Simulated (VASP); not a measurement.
# Ti (P6_3/mmc) in VASP: further runs

Runs on Ti. Level: LDA. Tasks: single point.

Everything below comes from runs of VASP 6.6.1. Logs are shortened: lines on timing, memory, paths and dates and some standing lists are left out, and cuts for length are marked.

**1. The cell of the first run**

The structure is hexagonal, space group P6_3/mmc (No. 194). Conventional cell: a = 2.688 Å, b = 2.688 Å, c = 4.315 Å, α = 90.00°, β = 90.00°, γ = 120.00°. Ti (site symmetry -6m2) has 12 Ti at 2.66 to 2.69 Å within 3.5 Å.

**2. Single point, LDA**

Input file INCAR:

```
SYSTEM = Ti
  PREC = Accurate
  ENCUT = 500
  EDIFF = 1E-6
  ISMEAR = -1
  SIGMA = 0.1
  LREAL = .False.
  LASPH = .True.
  NELM = 120
  ALGO = Normal
  ISIF = 2
  LWAVE = .False.
  LCHARG = .False.
  NBANDS = 19
  GGA_COMPAT = .False.
```

Input file KPOINTS:

```
Automatic mesh
0
Gamma
  9 9 5
  0 0 0
```

Input file POSCAR:

```
Ti
1.0
    2.6878276613      0.0000000000      0.0000000000
   -1.3439138306      2.3277270357      0.0000000000
    0.0000000000      0.0000000000      4.3146909180
Ti
2
Direct
    0.3333333333      0.6666666667      0.2500000000
    0.6666666667      0.3333333333      0.7500000000
```

Potentials or basis: VASP PAW LDA potentials, release 64 (Ti_sv).

Command:

```sh
$ cat potpaw_LDA.64/Ti_sv/POTCAR > POTCAR
$ mpirun -np 1 vasp_std > vasp.out
```

OUTCAR:

```text
SYSTEM = Ti
   PREC = Accurate
   ENCUT = 500
   EDIFF = 1E-6
   ISMEAR = -1
   LREAL = .False.
   LASPH = .True.
   NELM = 120
   ISIF = 2

 ion  position               nearest neighbor table
   1  0.333  0.667  0.250-   2 2.66   2 2.66   2 2.66   2 2.66   2 2.66   2 2.66
   2  0.667  0.333  0.750-   1 2.66   1 2.66   1 2.66   1 2.66   1 2.66   1 2.66

  LATTYP: Found a hexagonal cell.
 ALAT       =     2.6878276613
 C/A-ratio  =     1.6052706727

  Lattice vectors:

 A1 = (   2.6878276613,   0.0000000000,   0.0000000000)
 A2 = (  -1.3439138306,   2.3277270357,   0.0000000000)
 A3 = (   0.0000000000,   0.0000000000,   4.3146909180)

Analysis of symmetry for initial positions (statically):
=====================================================================
 Subroutine PRICEL returns:
 Original cell was already a primitive cell.

 Routine SETGRP: Setting up the symmetry group for a
 hexagonal supercell.

 Subroutine GETGRP returns: Found 24 space group operations
 (whereof 12 operations were pure point group operations)
 out of a pool of 24 trial point group operations.

The static configuration has the point symmetry D_3d.
 The point group associated with its full space group is D_6h.

Analysis of symmetry for dynamics (positions and initial velocities):
=====================================================================
 Subroutine PRICEL returns:
 Original cell was already a primitive cell.

 Routine SETGRP: Setting up the symmetry group for a
 hexagonal supercell.

 Subroutine GETGRP returns: Found 24 space group operations
 (whereof 12 operations were pure point group operations)
 out of a pool of 24 trial point group operations.

The dynamic configuration has the point symmetry D_3d.
 The point group associated with its full space group is D_6h.

 Subroutine INISYM returns: Found 24 space group operations
 (whereof 12 operations are pure point group operations),
 and found     1 'primitive' translations

----------------------------------------------------------------------------------------

                                     Primitive cell

  volume of cell :      26.9950

  direct lattice vectors                    reciprocal lattice vectors
     2.687827661  0.000000000  0.000000000     0.372047663  0.214801818  0.000000000
    -1.343913831  2.327727036  0.000000000     0.000000000  0.429603637  0.000000000
     0.000000000  0.000000000  4.314690918     0.000000000  0.000000000  0.231766312

  length of vectors
     2.687827661  2.687827661  4.314690918     0.429603637  0.429603637  0.231766312

  position of ions in fractional coordinates (direct lattice)
     0.333333333  0.666666667  0.250000000
     0.666666667  0.333333333  0.750000000

  ion indices of the primitive-cell ions
   primitive index   ion index
                 1           1
                 2           2

----------------------------------------------------------------------------------------

 KPOINTS: Automatic mesh

Automatic generation of k-mesh.
 Grid dimensions read from file:
 generate k-points for:    9    9    5

 Generating k-lattice:

  Cartesian coordinates                     Fractional coordinates (reciprocal lattice)
     0.041338629  0.023866869  0.000000000     0.111111111  0.000000000  0.000000000
     0.000000000  0.047733737  0.000000000     0.000000000  0.111111111  0.000000000
     0.000000000  0.000000000  0.046353262     0.000000000  0.000000000  0.200000000

  Length of vectors
     0.047733737  0.047733737  0.046353262

  Shift w.r.t. Gamma in fractional coordinates (k-lattice)
     0.000000000  0.000000000  0.000000000

 Subroutine IBZKPT returns following result:
 ===========================================

 Found     36 irreducible k-points:

 Following reciprocal coordinates:
            Coordinates               Weight
  0.000000  0.000000  0.000000      1.000000
  0.111111  0.000000  0.000000      6.000000
  0.222222 -0.000000  0.000000      6.000000
  0.333333  0.000000  0.000000      6.000000
  0.444444 -0.000000  0.000000      6.000000
  0.111111  0.111111  0.000000      6.000000
[... 16 lines left out ...]
  0.333333  0.222222  0.200000     24.000000
  0.333333  0.333333  0.200000      4.000000
 [... further k-points ...]
   k-points           NKPTS =     36   k-points in BZ     NKDIM =     36   number of bands    NBANDS=     19
   number of dos      NEDOS =    301   number of ions     NIONS =      2
   total plane-waves  NPLWV =  12800
   dimension x,y,z NGX =    20 NGY =   20 NGZ =   32
   dimension x,y,z NGXF=    40 NGYF=   40 NGZF=   64
   ions per type =               2
   NGX,Y,Z   is equivalent  to a cutoff of  12.37, 12.37, 12.33 a.u.
   NGXF,Y,Z  is equivalent  to a cutoff of  24.74, 24.74, 24.66 a.u.
 SYSTEM =  Ti
   PREC   = accura    normal or accurate (medium, high low for compatibility)
   ISTART =      0    job   : 0-new  1-cont  2-samecut
   ICHARG =      2    charge: 1-file 2-atom 10-const
   ISPIN  =      1    spin polarized calculation?
   LNONCOLLINEAR =      F non collinear calculations
   LSORBIT =      F    spin-orbit coupling
   LASPH  =      T    aspherical Exc in radial PAW
   ENCUT  =  500.0 eV  36.75 Ry    6.06 a.u.   4.90  4.90  7.87*2*pi/ulx,y,z
   NELM   =    120;   NELMIN=  2; NELMDL= -5     # of ELM steps
   EDIFF  = 0.1E-05   stopping-criterion for ELM
   LREAL  =      F    real-space projection
   EDIFFG = 0.1E-04   stopping-criterion for IOM
   NSW    =      0    number of steps for IOM
   IBRION =     -1    ionic relax: 0-MD 1-quasi-New 2-CG
   NFREE  =      0    steps in history (QN), initial steepest desc. (CG)
   ISIF   =      2    stress and relaxation
   ISYM   =      2    0-nonsym 1-usesym 2-fastsym
   POTIM  = 0.5000    time-step for ionic-motion
   TEBEG  =    0.0;   TEEND  =   0.0 temperature during run
   PSTRESS=    0.0 pullay stress
   NELECT =      24.0000    total number of electrons
   NUPDOWN=      -1.0000    fix difference up-down
   EMIN   =  10.00;   EMAX   =-10.00  energy-range for DOS
   EFERMI =   0.00;   METHOD = LEGACY
   ISMEAR =    -1;   SIGMA  =   0.10  broadening in eV -4-tet -1-fermi 0-gaus
   EFERMI_NEDOS =   21; number of points for ismear=-14 and -15
   IALGO  =     38    algorithm
   IMIX   =      4    mixing-type and parameters
     AMIX     =   0.40;   BMIX     =  1.00
     AMIX_MAG =   1.60;   BMIX_MAG =  1.00
  volume/ion in A,a.u.               =      13.50        91.09
  Fermi-wavevector in a.u.,A,eV,Ry     =   1.574167  2.974745 33.715269  2.478002
  Thomas-Fermi vector in A             =   2.675342
   LORBIT       =      0    0 simple, 1 ext, 2 COOP (PROOUT), +10 PAW based schemes
   GGA     = CA    functional components
   LHFCALC =     F    Hartree Fock is set to
   AEXX    =    0.0000 exact exchange contribution
   IVDW    =     0    specifies the selected vdW correction
   LEPSILON=     F    determine dielectric tensor
   LRPA    =     F    only Hartree local field effects (RPA)
 non-spin polarized calculation
  energy-cutoff  :      500.00
  volume of cell :       26.99
 maximum number of plane-waves:       699
 NGX is ok and might be reduce to    20

 number of electron      24.0000008 magnetization

 Free energy of the ion-electron system (eV)
  ---------------------------------------------------
  ext. energy  EPLUGINS =         0.00000000
  ---------------------------------------------------
  free energy    TOTEN  =       -16.71331707 eV

  energy without entropy =      -16.65279150  energy(sigma->0) =      -16.68305428

 E-fermi :  11.0102     XC(G=0): -13.0446

 val. band max:       10.9004847784   @ k =   0.4444  -0.0000   0.0000
 cond. band min:      11.0206876471   @ k =   0.1111   0.0000   0.4000
 fundamental gap:      0.1202028687
 Fermi energy:        11.0102110834

 k-point     1 :       0.0000    0.0000    0.0000
  band No.  band energies     occupation
      1     -44.8111      2.00000
      2     -44.4447      2.00000
      3     -22.1392      2.00000
      4     -20.7586      2.00000
      5     -20.7586      2.00000
      6     -20.5864      2.00000
[... 11 lines left out ...]
     18      13.1683      0.00000
     19      15.2404      0.00000

 k-point     2 :       0.1111    0.0000    0.0000
  band No.  band energies     occupation
      1     -44.7770      2.00000
      2     -44.4297      2.00000
      3     -22.0789      2.00000
      4     -20.8916      2.00000
      5     -20.8006      2.00000
      6     -20.6948      2.00000
[... 11 lines left out ...]
     18      12.9470      0.00000
     19      15.3813      0.00000

 k-point     3 :       0.2222   -0.0000    0.0000
  band No.  band energies     occupation
      1     -44.6871      2.00000
      2     -44.3944      2.00000
      3     -21.9130      2.00000
      4     -21.2295      2.00000
      5     -21.0212      2.00000
      6     -20.9007      2.00000
[... 11 lines left out ...]
     18      13.7334      0.00000
     19      15.6126      0.00000

 k-point     4 :       0.3333    0.0000    0.0000
  band No.  band energies     occupation
      1     -44.5745      2.00000
      2     -44.3626      2.00000
      3     -21.6856      2.00000
      4     -21.6126      2.00000
      5     -21.3688      2.00000
      6     -21.0075      2.00000
[... 11 lines left out ...]
     18      14.8459      0.00000
     19      15.7644      0.00000

 k-point     5 :       0.4444   -0.0000    0.0000
  band No.  band energies     occupation
      1     -44.4873      2.00000
      2     -44.3543      2.00000
      3     -21.8598      2.00000
      4     -21.5859      2.00000
      5     -21.4829      2.00000
      6     -21.0744      2.00000
[... 11 lines left out ...]
     18      15.8275      0.00000
     19      16.4149      0.00000
[... 334 lines left out ...]
      2     -44.3659      2.00000
      3     -21.9294      2.00000
      4     -21.6991      2.00000
      5     -21.3022      2.00000
      6     -21.0890      2.00000
[... 11 lines left out ...]
     18      15.7629      0.00000
     19      17.0822      0.00000

 k-point    22 :       0.2222    0.2222    0.2000
  band No.  band energies     occupation
      1     -44.5035      2.00000
      2     -44.3698      2.00000
      3     -21.7335      2.00000
      4     -21.6200      2.00000
      5     -21.2639      2.00000
      6     -21.1696      2.00000
[... 11 lines left out ...]
     18      15.5392      0.00000
     19      16.5028      0.00000

 k-point    23 :       0.3333    0.2222    0.2000
  band No.  band energies     occupation
      1     -44.4333      2.00000
      2     -44.3663      2.00000
      3     -21.7835      2.00000
      4     -21.6420      2.00000
      5     -21.3842      2.00000
      6     -21.1519      2.00000
[... 11 lines left out ...]
     18      15.7299      0.00000
     19      17.9584      0.00000

 k-point    24 :       0.3333    0.3333    0.2000
  band No.  band energies     occupation
      1     -44.3870      2.00000
      2     -44.3870      2.00000
      3     -21.6221      2.00000
      4     -21.5977      2.00000
      5     -21.5977      2.00000
      6     -21.2159      2.00000
[... 11 lines left out ...]
     18      15.1966      0.00000
     19      19.9405      0.00000

 [... further k-points ...]
[... 5 lines left out ...]
  --------------------------------------------------------------------------------------
  -------------------------------------------------------------------------------------
  Total        4.9309807      4.9309807      4.9445528      0.0000000      0.0000000      0.0000000
  in kB      292.6582165    292.6582165    293.4637323      0.0000000      0.0000000      0.0000000
  external PRESSURE =     292.9267218 kB  Pullay stress =       0.0000000 kB

 VOLUME and BASIS-vectors are now :
 -----------------------------------------------------------------------------
  energy-cutoff  :      500.00
  volume of cell :       26.99
      direct lattice vectors                 reciprocal lattice vectors
     2.687827661  0.000000000  0.000000000     0.372047663  0.214801818  0.000000000
    -1.343913831  2.327727036  0.000000000     0.000000000  0.429603637  0.000000000
     0.000000000  0.000000000  4.314690918     0.000000000  0.000000000  0.231766312

 POSITION                                       TOTAL-FORCE (eV/Angst)
 -----------------------------------------------------------------------------------
     -0.00000      1.55182      1.07867         0.000000     -0.000000      0.000000
      1.34391      0.77591      3.23602        -0.000000      0.000000      0.000000
 -----------------------------------------------------------------------------------
    total drift:                               -0.000000      0.000000     -0.000000

  FREE ENERGIE OF THE ION-ELECTRON SYSTEM (eV)
  ---------------------------------------------------
  free  energy   TOTEN  =       -16.7133170714 eV

  energy  without entropy=      -16.6527914969  energy(sigma->0) =      -16.68305428
```

Wall time 14 s (1 thread of AMD EPYC 7R43 (Zen 3), shared host); peak memory 0.1 GiB.

What came out:

```yaml
Free_energy: -16.7133 eV
Pressure: 29.3 GPa
Band_gap_on_the_k_mesh: zero (bands 12 and 13 overlap by 1.12 eV)
```

Levels at points of the mesh, in eV from the Fermi level:
| k point | band 9 | band 10 | band 11 | band 12 | band 13 | band 14 | band 15 | band 16 |
| --- | --- | --- | --- | --- | --- | --- | --- | --- |
| (0.00, 0.00, 0.00) | -6.54 | -3.33 | 0.88 | 0.88 | 0.95 | 1.57 | 1.57 | 1.76 |

Caveat: the cell stands under pressure.

**3. Single point, LDA**

This run uses another cell than the first one, of 14.18 Å³/atom.

Input file INCAR:

```
ALGO     = Normal         # electronic algorithm
EDIFF    = 1E-6           # SCF threshold, eV
ENCUT    = 500            # plane-wave cutoff, eV
GGA      = CA             # functional
GGA_COMPAT= F            
ISIF     = 2              # what is computed and relaxed
ISMEAR   = -1             # smearing method
LASPH    = T              # aspherical terms in the spheres
LCHARG   = F              # write CHGCAR
LREAL    = F              # projectors in reciprocal space
LWAVE    = F              # write WAVECAR
NBANDS   = 19             # bands
NELM     = 120            # most SCF steps
PREC     = Accurate       # precision mode
SIGMA    = 0.1            # smearing width, eV
```

Input file KPOINTS:

```
k-points
0
Gamma
  9 9 5
```

Input file POSCAR:

```
Ti
1.0
    2.7370969694      0.0000000000      0.0000000000
   -1.3685484847      2.3703955081      0.0000000000
    0.0000000000      0.0000000000      4.3708712957
Ti
2
Direct
    0.3333333333      0.6666666667      0.2500000000
    0.6666666667      0.3333333333      0.7500000000
```

Potentials or basis: VASP PAW LDA potentials, release 64 (Ti_sv).

Command:

```sh
$ cat potpaw_LDA.64/Ti_sv/POTCAR > POTCAR
$ mpirun -np 1 vasp_std > vasp.out
```

Wall time 17 s (1 thread of AMD EPYC 7R43 (Zen 3), shared host); peak memory 0.1 GiB.

It converged, with:

- Free energy: -16.9214 eV
- Pressure: 19.6 GPa
- Band gap on the k mesh: zero (bands 12 and 13 overlap by 1.12 eV)

Levels at points of the mesh, in eV from the Fermi level:
```tsv
k point	band 10	band 11	band 12	band 13	band 14	band 15
(0.00, 0.00, 0.00)	-3.19	0.87	0.87	0.97	1.52	1.52
```

Caveat: the cell stands under pressure.

**4. Single point, LDA**

This run uses another cell than the first one, of 15.02 Å³/atom.

Input file INCAR:

```
SYSTEM = Ti
PREC     = Accurate       ! precision mode
ENCUT    = 500            ! plane-wave cutoff, eV
EDIFF    = 1E-6           ! SCF threshold, eV
ISMEAR   = -1             ! smearing method
SIGMA    = 0.1            ! smearing width, eV
LREAL    = .False.        ! projectors in reciprocal space
LASPH    = .True.         ! aspherical terms in the spheres
NELM     = 120            ! most SCF steps
ALGO     = Normal         ! electronic algorithm
ISIF     = 2              ! what is computed and relaxed
LWAVE    = .False.        ! write WAVECAR
LCHARG   = .False.        ! write CHGCAR
GGA      = CA             ! functional
NBANDS   = 19             ! bands
GGA_COMPAT= .False.
```

Input file KPOINTS:

```
Automatic mesh
0
Gamma
  9 9 5
  0 0 0
```

Input file POSCAR:

```
Ti
1.0
    2.7938486221      0.0000000000      0.0000000000
   -1.3969243110      2.4195438810      0.0000000000
    0.0000000000      0.0000000000      4.4431587251
Ti
2
Direct
    0.3333333333      0.6666666667      0.2500000000
    0.6666666667      0.3333333333      0.7500000000
```

Potentials or basis: VASP PAW LDA potentials, release 64 (Ti_sv).

Command:

```sh
$ cat potpaw_LDA.64/Ti_sv/POTCAR > POTCAR
$ mpirun -np 1 vasp_std > vasp.out
```

OUTCAR:

```text
SYSTEM = Ti
   PREC = Accurate
   ENCUT = 500
   EDIFF = 1E-6
   ISMEAR = -1
   LREAL = .False.
   LASPH = .True.
   NELM = 120
   ISIF = 2
   GGA = CA

 ion  position               nearest neighbor table
   1  0.333  0.667  0.250-   2 2.75   2 2.75   2 2.75   2 2.75   2 2.75   2 2.75
   2  0.667  0.333  0.750-   1 2.75   1 2.75   1 2.75   1 2.75   1 2.75   1 2.75

  LATTYP: Found a hexagonal cell.
 ALAT       =     2.7938486221
 C/A-ratio  =     1.5903362444

  Lattice vectors:
[... 190 lines left out ...]
      2     -45.9769      2.00000
      3     -23.3960      2.00000
      4     -22.3794      2.00000
      5     -22.3794      2.00000
      6     -22.2489      2.00000
[... 505 lines left out ...]
      6     -22.6845      2.00000
[... 11 lines left out ...]
     18      13.4146      0.00000
     19      17.5056      0.00000

 [... further k-points ...]
[... 5 lines left out ...]
  --------------------------------------------------------------------------------------
  -------------------------------------------------------------------------------------
  Total        1.8194892      1.8194892      1.8368138      0.0000000      0.0000000      0.0000000
  in kB       97.0581197     97.0581197     97.9822719      0.0000000      0.0000000      0.0000000
  external PRESSURE =      97.3661704 kB  Pullay stress =       0.0000000 kB

 VOLUME and BASIS-vectors are now :
 -----------------------------------------------------------------------------
  energy-cutoff  :      500.00
  volume of cell :       30.04
      direct lattice vectors                 reciprocal lattice vectors
     2.793848622  0.000000000  0.000000000     0.357929199  0.206650520  0.000000000
    -1.396924311  2.419543881  0.000000000     0.000000000  0.413301039  0.000000000
     0.000000000  0.000000000  4.443158725     0.000000000  0.000000000  0.225065108

 POSITION                                       TOTAL-FORCE (eV/Angst)
 -----------------------------------------------------------------------------------
     -0.00000      1.61303      1.11079        -0.000000     -0.000000      0.000000
      1.39692      0.80651      3.33237         0.000000      0.000000      0.000000
 -----------------------------------------------------------------------------------
    total drift:                               -0.000000      0.000000     -0.000000

  FREE ENERGIE OF THE ION-ELECTRON SYSTEM (eV)
  ---------------------------------------------------
  free  energy   TOTEN  =       -17.0734396643 eV

  energy  without entropy=      -17.0093457214  energy(sigma->0) =      -17.04139269
```

OSZICAR:

```text
N       E                     dE             d eps       ncg     rms          rms(c)
DAV:   1     0.255730947842E+03    0.25573E+03   -0.12782E+04  1376   0.158E+03
DAV:   2     0.102475196793E+02   -0.24548E+03   -0.24127E+03  1416   0.435E+02
DAV:   3    -0.176301945142E+02   -0.27878E+02   -0.27524E+02  2479   0.123E+02
DAV:   4    -0.186943900131E+02   -0.10642E+01   -0.10616E+01  1558   0.241E+01
DAV:   5    -0.187327531587E+02   -0.38363E-01   -0.38360E-01  1966   0.361E+00    0.135E+01
DAV:   6    -0.170622532940E+02    0.16705E+01   -0.56516E+00  1698   0.246E+01    0.390E+00
DAV:   7    -0.170466393404E+02    0.15614E-01   -0.68521E-01  2022   0.608E+00    0.214E+00
DAV:   8    -0.170816691485E+02   -0.35030E-01   -0.24972E-01  1461   0.587E+00    0.872E-01
DAV:   9    -0.170727944792E+02    0.88747E-02   -0.47802E-02  1537   0.254E+00    0.110E-01
DAV:  10    -0.170734558028E+02   -0.66132E-03   -0.37186E-03  1890   0.367E-01    0.826E-02
DAV:  11    -0.170734512962E+02    0.45066E-05   -0.17376E-04  1713   0.113E-01    0.340E-02
DAV:  12    -0.170734402210E+02    0.11075E-04   -0.32059E-05  1638   0.541E-02    0.286E-03
DAV:  13    -0.170734396643E+02    0.55668E-06   -0.15231E-06   988   0.152E-02
   1 F= -.17073440E+02 E0= -.17041393E+02  d E =-.640939E-01
```

Run time: 16 s. Hardware: 1 thread of AMD EPYC 7R43 (Zen 3), shared host; peak memory 0.09 GiB.

What came out:

| Item | Value |
| --- | --- |
| Free energy | -17.0734 eV |
| Pressure | 9.7 GPa |
| Band gap on the k mesh | zero (bands 12 and 13 overlap by 1.11 eV) |

Caveat: the cell stands under pressure.

(Continued in part 2 of 2.)

The gap in the log of VASP goes by the Fermi energy; the results here count the filled bands.